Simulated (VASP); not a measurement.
# Ba2SrN2 (P-3m1) in VASP: single point with PBE

Aim: the single point of Ba2SrN2 with PBE.

Program: VASP 6.6.1. These are calculated values, not measurements. Logs are shortened: lines on timing, memory, paths and dates and some standing lists are left out, and cuts for length are marked.

## 1. The cell of the first run

The structure is trigonal, space group P-3m1 (No. 164). Conventional cell: a = 3.899 Å, b = 3.899 Å, c = 10.512 Å, α = 90.00°, β = 90.00°, γ = 120.00°. Ba (site symmetry 3m) has 3 N at 2.59 Å within 3.4 Å. Within 3.9 Å of Sr (site symmetry -3m) lie 6 N at 2.83 Å and 6 Ba at 3.74 Å and 6 Sr at 3.90 Å. Within 3.4 Å of N (site symmetry 3m) lie 3 Ba at 2.59 Å and 3 Sr at 2.83 Å.

## 2. Single point, PBE

INCAR

```
SYSTEM = Ba2SrN2
PREC = Accurate
ENCUT = 1330
EDIFF = 1E-6
ISMEAR = -1
SIGMA = 0.02
LREAL = .False.
LASPH = .True.
NELM = 120
ALGO = Normal
ISIF = 2
LWAVE = .False.
LCHARG = .False.
GGA = PE
NBANDS = 28
GGA_COMPAT = .False.
```

KPOINTS

```
regular mesh
0
Gamma
  7 7 2
  0 0 0
```

POSCAR

```
Ba2SrN2
1.0
    3.8990721079      0.0000000000      0.0000000000
   -1.9495360540      3.3766954966      0.0000000000
    0.0000000000      0.0000000000     10.5118802466
Ba Sr N
2 1 2
Direct
    0.6666666667      0.3333333333      0.2159090175
    0.3333333333      0.6666666667      0.7840909825
    0.0000000000      0.0000000000      0.5000000000
    0.6666666667      0.3333333333      0.6623659875
    0.3333333333      0.6666666667      0.3376340125
```

Potentials or basis: VASP PAW PBE potentials, release 64 (Ba_sv, Sr_sv, N_h).

Launch:

```bash
$ cat potpaw_PBE.64/Ba_sv/POTCAR potpaw_PBE.64/Sr_sv/POTCAR potpaw_PBE.64/N_h/POTCAR > POTCAR
$ mpirun -np 1 vasp_std > vasp.out
```

OUTCAR:

```text
SYSTEM = Ba2SrN2
   PREC = Accurate
   ENCUT = 1330
   EDIFF = 1E-6
   ISMEAR = -1
   LREAL = .False.
   LASPH = .True.
   NELM = 120
   ISIF = 2
   GGA = PE

 ion  position               nearest neighbor table
   1  0.667  0.333  0.216-   5 2.59   5 2.59   5 2.59   3 3.74   3 3.74   3 3.74
   2  0.333  0.667  0.784-   4 2.59   4 2.59   4 2.59   3 3.74   3 3.74   3 3.74
   3  0.000  0.000  0.500-   4 2.83   5 2.83   4 2.83   5 2.83   4 2.83   5 2.83   1 3.74   2 3.74
                             2 3.74   1 3.74   1 3.74   2 3.74
   4  0.667  0.333  0.662-   2 2.59   2 2.59   2 2.59   3 2.83   3 2.83   3 2.83
   5  0.333  0.667  0.338-   1 2.59   1 2.59   1 2.59   3 2.83   3 2.83   3 2.83

  LATTYP: Found a hexagonal cell.
 ALAT       =     3.8990721079
 C/A-ratio  =     2.6959953434

  Lattice vectors:

 A1 = (   3.8990721079,   0.0000000000,   0.0000000000)
 A2 = (  -1.9495360540,   3.3766954966,   0.0000000000)
 A3 = (   0.0000000000,   0.0000000000,  10.5118802466)

Analysis of symmetry for initial positions (statically):
=====================================================================
 Subroutine PRICEL returns:
 Original cell was already a primitive cell.

 Routine SETGRP: Setting up the symmetry group for a
 hexagonal supercell.

 Subroutine GETGRP returns: Found 12 space group operations
 (whereof 12 operations were pure point group operations)
 out of a pool of 24 trial point group operations.

The static configuration has the point symmetry D_3d.

Analysis of symmetry for dynamics (positions and initial velocities):
=====================================================================
 Subroutine PRICEL returns:
 Original cell was already a primitive cell.

 Routine SETGRP: Setting up the symmetry group for a
 hexagonal supercell.

 Subroutine GETGRP returns: Found 12 space group operations
 (whereof 12 operations were pure point group operations)
 out of a pool of 24 trial point group operations.

The dynamic configuration has the point symmetry D_3d.

 Subroutine INISYM returns: Found 12 space group operations
 (whereof 12 operations are pure point group operations),
 and found     1 'primitive' translations

----------------------------------------------------------------------------------------

                                     Primitive cell

  volume of cell :     138.3992

  direct lattice vectors                    reciprocal lattice vectors
     3.899072108  0.000000000  0.000000000     0.256471276  0.148073760  0.000000000
    -1.949536054  3.376695497  0.000000000     0.000000000  0.296147521  0.000000000
     0.000000000  0.000000000 10.511880247     0.000000000  0.000000000  0.095130460

  length of vectors
     3.899072108  3.899072108 10.511880247     0.296147521  0.296147521  0.095130460

  position of ions in fractional coordinates (direct lattice)
     0.666666667  0.333333333  0.215909018
     0.333333333  0.666666667  0.784090982
     0.000000000  0.000000000  0.500000000
     0.666666667  0.333333333  0.662365988
     0.333333333  0.666666667  0.337634012

  ion indices of the primitive-cell ions
   primitive index   ion index
                 1           1
                 2           2
                 3           3
                 4           4
                 5           5

----------------------------------------------------------------------------------------

 KPOINTS: regular mesh

Automatic generation of k-mesh.
 Grid dimensions read from file:
 generate k-points for:    7    7    2

 Generating k-lattice:

  Cartesian coordinates                     Fractional coordinates (reciprocal lattice)
     0.036638754  0.021153394  0.000000000     0.142857143  0.000000000  0.000000000
     0.000000000  0.042306789  0.000000000     0.000000000  0.142857143  0.000000000
     0.000000000  0.000000000  0.047565230     0.000000000  0.000000000  0.500000000

  Length of vectors
     0.042306789  0.042306789  0.047565230

  Shift w.r.t. Gamma in fractional coordinates (k-lattice)
     0.000000000  0.000000000  0.000000000

 Subroutine IBZKPT returns following result:
 ===========================================

 Found     16 irreducible k-points:

 Following reciprocal coordinates:
            Coordinates               Weight
  0.000000  0.000000  0.000000      1.000000
  0.142857  0.000000  0.000000      6.000000
  0.285714  0.000000  0.000000      6.000000
  0.428571  0.000000  0.000000      6.000000
  0.142857  0.142857  0.000000      6.000000
  0.285714  0.142857  0.000000     12.000000
[... 8 lines left out ...]
  0.428571  0.142857  0.500000      6.000000
  0.285714  0.285714  0.500000      6.000000
   k-points           NKPTS =     16   k-points in BZ     NKDIM =     16   number of bands    NBANDS=     28
   number of dos      NEDOS =    301   number of ions     NIONS =      5
   total plane-waves  NPLWV = 290304
   dimension x,y,z NGX =    48 NGY =   48 NGZ =  126
   dimension x,y,z NGXF=    96 NGYF=   96 NGZF=  252
   ions per type =               2   1   2
   NGX,Y,Z   is equivalent  to a cutoff of  20.47, 20.47, 19.93 a.u.
   NGXF,Y,Z  is equivalent  to a cutoff of  40.93, 40.93, 39.85 a.u.
 SYSTEM =  Ba2SrN2
   PREC   = accura    normal or accurate (medium, high low for compatibility)
   ISTART =      0    job   : 0-new  1-cont  2-samecut
   ICHARG =      2    charge: 1-file 2-atom 10-const
   ISPIN  =      1    spin polarized calculation?
   LNONCOLLINEAR =      F non collinear calculations
   LSORBIT =      F    spin-orbit coupling
   LASPH  =      T    aspherical Exc in radial PAW
   ENCUT  = 1330.0 eV  97.75 Ry    9.89 a.u.  11.59 11.59 31.26*2*pi/ulx,y,z
   NELM   =    120;   NELMIN=  2; NELMDL= -5     # of ELM steps
   EDIFF  = 0.1E-05   stopping-criterion for ELM
   LREAL  =      F    real-space projection
   EDIFFG = 0.1E-04   stopping-criterion for IOM
   NSW    =      0    number of steps for IOM
   IBRION =     -1    ionic relax: 0-MD 1-quasi-New 2-CG
   NFREE  =      0    steps in history (QN), initial steepest desc. (CG)
   ISIF   =      2    stress and relaxation
   ISYM   =      2    0-nonsym 1-usesym 2-fastsym
   POTIM  = 0.5000    time-step for ionic-motion
   TEBEG  =    0.0;   TEEND  =   0.0 temperature during run
   PSTRESS=    0.0 pullay stress
   NELECT =      40.0000    total number of electrons
   NUPDOWN=      -1.0000    fix difference up-down
   EMIN   =  10.00;   EMAX   =-10.00  energy-range for DOS
   EFERMI =   0.00;   METHOD = LEGACY
   ISMEAR =    -1;   SIGMA  =   0.02  broadening in eV -4-tet -1-fermi 0-gaus
   EFERMI_NEDOS =   21; number of points for ismear=-14 and -15
   IALGO  =     38    algorithm
   IMIX   =      4    mixing-type and parameters
     AMIX     =   0.40;   BMIX     =  1.00
     AMIX_MAG =   1.60;   BMIX_MAG =  1.00
  volume/ion in A,a.u.               =      27.68       186.79
  Fermi-wavevector in a.u.,A,eV,Ry     =   1.082390  2.045420 15.940142  1.171567
  Thomas-Fermi vector in A             =   2.218430
   LORBIT       =      0    0 simple, 1 ext, 2 COOP (PROOUT), +10 PAW based schemes
   GGA     = PE    functional components
   LHFCALC =     F    Hartree Fock is set to
   AEXX    =    0.0000 exact exchange contribution
   IVDW    =     0    specifies the selected vdW correction
   LEPSILON=     F    determine dielectric tensor
   LRPA    =     F    only Hartree local field effects (RPA)
 non-spin polarized calculation
  energy-cutoff  :     1330.00
  volume of cell :      138.40
 maximum number of plane-waves:     15338
 NGX is ok and might be reduce to    48

 number of electron      40.0000000 magnetization

 Free energy of the ion-electron system (eV)
  ---------------------------------------------------
  ext. energy  EPLUGINS =         0.00000000
  ---------------------------------------------------
  free energy    TOTEN  =       -24.19311469 eV

  energy without entropy =      -24.19053961  energy(sigma->0) =      -24.19182715

 E-fermi :   1.9814     XC(G=0):  -8.6704

 val. band max:        1.9549799753   @ k =   0.4286   0.0000   0.5000
 cond. band min:       2.1478980177   @ k =   0.1429   0.0000   0.5000
 fundamental gap:      0.1929180424
 Fermi energy:         1.9814005518

 k-point     1 :       0.0000    0.0000    0.0000
  band No.  band energies     occupation
      1     -31.5485      2.00000
      2     -24.6618      2.00000
      3     -24.6588      2.00000
      4     -13.8359      2.00000
      5     -13.4280      2.00000
      6     -13.4280      2.00000
[... 20 lines left out ...]
     27       7.1427      0.00000
     28       7.1909      0.00000

 k-point     2 :       0.1429    0.0000    0.0000
  band No.  band energies     occupation
      1     -31.5420      2.00000
      2     -24.6306      2.00000
      3     -24.6277      2.00000
      4     -13.8027      2.00000
      5     -13.5331      2.00000
      6     -13.4467      2.00000
[... 20 lines left out ...]
     27       6.6774      0.00000
     28       7.1680      0.00000

 k-point     3 :       0.2857    0.0000    0.0000
  band No.  band energies     occupation
      1     -31.5271      2.00000
      2     -24.5592      2.00000
      3     -24.5565      2.00000
      4     -13.7686      2.00000
      5     -13.7088      2.00000
      6     -13.4881      2.00000
[... 20 lines left out ...]
     27       7.0520      0.00000
     28       7.4504      0.00000

 k-point     4 :       0.4286    0.0000    0.0000
  band No.  band energies     occupation
      1     -31.5152      2.00000
      2     -24.5002      2.00000
      3     -24.4982      2.00000
      4     -13.9245      2.00000
      5     -13.6493      2.00000
      6     -13.5210      2.00000
[... 20 lines left out ...]
     27       7.7230      0.00000
     28       7.9778      0.00000

 k-point     5 :       0.1429    0.1429    0.0000
  band No.  band energies     occupation
      1     -31.5313      2.00000
      2     -24.5792      2.00000
      3     -24.5765      2.00000
      4     -13.7475      2.00000
      5     -13.6794      2.00000
      6     -13.4916      2.00000
[... 20 lines left out ...]
     27       6.6677      0.00000
     28       7.3337      0.00000

 k-point     6 :       0.2857    0.1429    0.0000
  band No.  band energies     occupation
      1     -31.5179      2.00000
      2     -24.5135      2.00000
      3     -24.5114      2.00000
      4     -13.8431      2.00000
      5     -13.6710      2.00000
      6     -13.5586      2.00000
[... 215 lines left out ...]
      5     -13.6793      2.00000
      6     -13.4916      2.00000
[... 20 lines left out ...]
     27       6.8560      0.00000
     28       7.2636      0.00000

 k-point    14 :       0.2857    0.1429    0.5000
  band No.  band energies     occupation
      1     -31.5179      2.00000
      2     -24.5137      2.00000
      3     -24.5112      2.00000
      4     -13.8431      2.00000
      5     -13.6709      2.00000
      6     -13.5586      2.00000
[... 20 lines left out ...]
     27       7.2802      0.00000
     28       7.8331      0.00000

 k-point    15 :       0.4286    0.1429    0.5000
  band No.  band energies     occupation
      1     -31.5119      2.00000
      2     -24.4833      2.00000
      3     -24.4824      2.00000
      4     -13.9125      2.00000
      5     -13.6291      2.00000
      6     -13.5940      2.00000
[... 20 lines left out ...]
     27       7.5207      0.00000
     28       7.8007      0.00000

 k-point    16 :       0.2857    0.2857    0.5000
  band No.  band energies     occupation
      1     -31.5104      2.00000
      2     -24.4760      2.00000
      3     -24.4751      2.00000
      4     -13.8374      2.00000
      5     -13.7021      2.00000
      6     -13.6183      2.00000
[... 20 lines left out ...]
     27       6.8475      0.00000
     28       7.6851      0.00000

------------------------ aborting loop because EDIFF is reached ----------------------------------------

  FORCE on cell =-STRESS in cart. coord.  units (eV):
  Direction    XX          YY          ZZ          XY          YZ          ZX
  --------------------------------------------------------------------------------------
  -------------------------------------------------------------------------------------
  Total        1.1091399      1.1091399      0.8243777     -0.0000000      0.0000000      0.0000000
  in kB       12.8399504     12.8399504      9.5434027     -0.0000000      0.0000000      0.0000000
  external PRESSURE =      11.7411012 kB  Pullay stress =       0.0000000 kB

 VOLUME and BASIS-vectors are now :
 -----------------------------------------------------------------------------
  energy-cutoff  :     1330.00
  volume of cell :      138.40
      direct lattice vectors                 reciprocal lattice vectors
     3.899072108  0.000000000  0.000000000     0.256471276  0.148073760  0.000000000
    -1.949536054  3.376695497  0.000000000     0.000000000  0.296147521  0.000000000
     0.000000000  0.000000000 10.511880247     0.000000000  0.000000000  0.095130460

 POSITION                                       TOTAL-FORCE (eV/Angst)
 -----------------------------------------------------------------------------------
      1.94954      1.12557      2.26961         0.000000      0.000000     -0.282930
     -0.00000      2.25113      8.24227         0.000000      0.000000      0.282930
      0.00000      0.00000      5.25594         0.000000      0.000000      0.000000
      1.94954      1.12557      6.96271        -0.000000      0.000000     -0.239563
     -0.00000      2.25113      3.54917         0.000000     -0.000000      0.239563
 -----------------------------------------------------------------------------------
    total drift:                               -0.000000      0.000000     -0.000000

  FREE ENERGIE OF THE ION-ELECTRON SYSTEM (eV)
  ---------------------------------------------------
  free  energy   TOTEN  =       -24.1931146929 eV

  energy  without entropy=      -24.1905396147  energy(sigma->0) =      -24.19182715
```

Run time: 5.2 min. Hardware: 1 thread of Intel Xeon Platinum 8259CL at 2.50GHz (Skylake/Cascade Lake), shared host; peak memory 0.74 GiB.

Results:

| Quantity | Value |
| --- | --- |
| Free energy | -24.1931 eV |
| Pressure | 1.2 GPa |
| Largest force | 0.283 eV/Å |
| Band gap on the k mesh | zero (bands 20 and 21 overlap by 0.31 eV) |

Forces on the atoms (eV/Å):
```
Ba   0.000  0.000 -0.283
Ba   0.000  0.000  0.283
Sr   0.000  0.000  0.000
N    0.000  0.000 -0.240
N    0.000  0.000  0.240
```

Caveat: semilocal functionals underestimate gaps, and a narrow one can read as zero; spin-orbit coupling is left out, which moves the levels of the heavy elements.

The gap in the log of VASP goes by the Fermi energy; the results here count the filled bands.